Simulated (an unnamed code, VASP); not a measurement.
This is a calculation of InSe for the unnamed code.

Contents of input.yaml:

```yaml
crystal:
  lattice:
    - [2.0, 1.1547005384, 8.44]
    - [-2.0, 1.1547005384, 8.44]
    - [0.0, -2.3094010768, 8.44]
  atoms:
    - { symbol: In, position: [0.8886, 0.8886, 0.8886] }
    - { symbol: In, position: [0.0, 0.0, 0.0] }
    - { symbol: Se, position: [0.1719, 0.1719, 0.1719] }
    - { symbol: Se, position: [0.3835, 0.3835, 0.3835] }
hamiltonian:
  xc: pbe
  pseudopotentials: { kind: paw }
kpoints:
  mp_grid: { grid: [8, 8, 8] }
scf:
  occupations: { method: gaussian, width: 0.016 }
output:
  forces: true
  stress: true
  eigenvalues: true
```

Potentials or basis: unnamed-code PAW.

Run with:

```console
$ dft run input.yaml --threads 2 --pin off --max-ram 5632MiB --backend cpu --events-out ev --progress --plain --runs-dir out
```

Task: Set up the same calculation for VASP 6.6.1. Potentials there: VASP PAW PBE potentials, release 64 (In_d, Se).

Result: As run (the cutoff follows the program's own potentials):

File INCAR:

```
ALGO = Normal ; EDIFF = 1E-7
ENCUT = 520 ; GGA = PE
ISIF = 2 ; ISMEAR = 0
LASPH = T ; LCHARG = T
LELF = T ; LREAL = F
LVHAR = T ; LWAVE = F
NBANDS = 27 ; NELM = 80
PREC = Accurate ; SIGMA = 0.016
```

File KPOINTS:

```
k-points
0
Gamma
  8 8 8
```

POSCAR

```
InSe
1.0
    2.0000000000      1.1547005384      8.4400000000
   -2.0000000000      1.1547005384      8.4400000000
    0.0000000000     -2.3094010768      8.4400000000
In Se
2 2
Direct
    0.8886000000      0.8886000000      0.8886000000
    0.0000000000      0.0000000000      0.0000000000
    0.1719000000      0.1719000000      0.1719000000
    0.3835000000      0.3835000000      0.3835000000
```

Potentials or basis: VASP PAW PBE potentials, release 64 (In_d, Se).

The run is started by

```console
$ cat potpaw_PBE.64/In_d/POTCAR potpaw_PBE.64/Se/POTCAR > POTCAR
$ mpirun -np 1 vasp_std > vasp.out
```

Both were run:

|  | VASP | unnamed code | unnamed code less VASP |
| --- | --- | --- | --- |
| gap on the k mesh at the Fermi level (eV) | 0.43 | 0.44 | +0.013 |
| least direct gap on the mesh (eV) | 0.43 | 0.44 | +0.013 |
| pressure (GPa) | 2.8 | 2.7 | -0.04 |
| traceless stress, the component that is largest in VASP (GPa) | -0.80 | -0.80 | +0.004 |
| rms of the force components (eV/Å) | 0.187 | 0.178 | -0.0089 |

Atom by atom the forces differ by 0.009 eV/Å (rms over components). VASP's potentials hold 38 valence electrons a cell and the unnamed code's 58, so a difference there can come from the potentials and not from the codes.

Run times:

|  | unnamed code | VASP |
| --- | --- | --- |
| wall time | 23 s | not given |
| run on | 2 threads | 1 core |
| processor | Intel Xeon at 2.5 GHz (Skylake/Cascade Lake) | Intel Xeon 6975P-C (Granite Rapids) |
| launch command | `dft run input.yaml --threads 2 --pin off --max-ram 5632MiB --backend cpu --events-out ev --progress --plain --runs-dir out` | `mpirun -np 1 vasp_std > vasp.out` |

Each time is that of a single run on a shared host, so it is rough. A time includes anything else that the run computed. The unnamed code was a development build. These times show the scale of the cost.
